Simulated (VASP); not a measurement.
Set up this calculation in VASP 6.6.1, as the native input.

- Task: relaxation of shape and atoms at fixed volume
- Functional: r2SCAN
- Dispersion: rVV10
- Potentials or basis: VASP PAW PBE potentials, release 64 (Ti_sv, Te)
- Cutoff: 600 eV
- k mesh: 8 × 8 × 4
- Occupations: gaussian, width 0.05 eV
- Spin: no spin polarisation
- Dipole correction: no
- Further INCAR settings: ALGO = Normal; EDIFF = 1e-06; IBRION = 2; EDIFFG = -0.01; NSW = 60; ISIF = 4

The system is TiTe2.

```
CELL_PARAMETERS angstrom
3.79924 0.00000 0.00000
-1.89962 3.29024 0.00000
0.00000 0.00000 6.51816
ATOMIC_POSITIONS crystal
Ti 0.00000 0.00000 0.00000
Te 0.33333 0.66667 0.25959
Te 0.66667 0.33333 0.74041
```

These files were run (other wordings do the same):

POSCAR

```
TiTe2
1.0
    3.7992392628      0.0000000000      0.0000000000
   -1.8996196314      3.2902377166      0.0000000000
    0.0000000000      0.0000000000      6.5181646112
Ti Te
1 2
Direct
    0.0000000000      0.0000000000      0.0000000000
    0.3333333333      0.6666666667      0.2595884266
    0.6666666667      0.3333333333      0.7404115734
```

INCAR.step1

```
PREC = Accurate
ENCUT = 600
ISMEAR = 0
SIGMA = 0.05
LREAL = False
LASPH = True
NELM = 80
GGA = PE
ALGO = Normal
EDIFF = 1E-4
LWAVE = True
LCHARG = False
```

INCAR.step2

```
PREC = Accurate
ENCUT = 600
EDIFF = 1E-6
ISMEAR = 0
SIGMA = 0.05
LREAL = False
LASPH = True
NELM = 80
ALGO = Normal
ISIF = 4
LWAVE = False
LCHARG = False
METAGGA = R2SCAN
LMIXTAU = True
LUSE_VDW = True
IVDW_NL = 2
BPARAM = 11.95
CPARAM = 0.0093
IBRION = 2
NSW = 60
EDIFFG = -0.01
ISTART = 1
```

KPOINTS

```
Automatic mesh
0
Gamma
  8 8 4
```

Potentials or basis: VASP PAW PBE potentials, release 64 (Ti_sv, Te).

The run is started by

```sh
$ cat potpaw_PBE.64/Ti_sv/POTCAR potpaw_PBE.64/Te/POTCAR > POTCAR
$ cp INCAR.step1 INCAR
$ mpirun -np 1 vasp_std > vasp.out
$ cp INCAR.step2 INCAR
$ mpirun -np 1 vasp_std > vasp.out
```

Results of the run:

```
Energy gained by relaxing : 0.1 meV/atom
Ionic steps               : 4
Pressure after relaxing   : 0.2 GPa
Band gap on the k mesh    : zero (bands 12 and 13 overlap by 0.60 eV)
```

Caveat: the PAW data sets were made with another functional, which shifts forces and pressure a little; spin-orbit coupling is left out, which moves the levels of the heavy elements.

Run time: 15 min on 1 thread of Intel(R) Xeon(R) Platinum 8259CL CPU @ 2.50GHz (Skylake/Cascade Lake), on a shared host, peak memory 0.44 GiB.
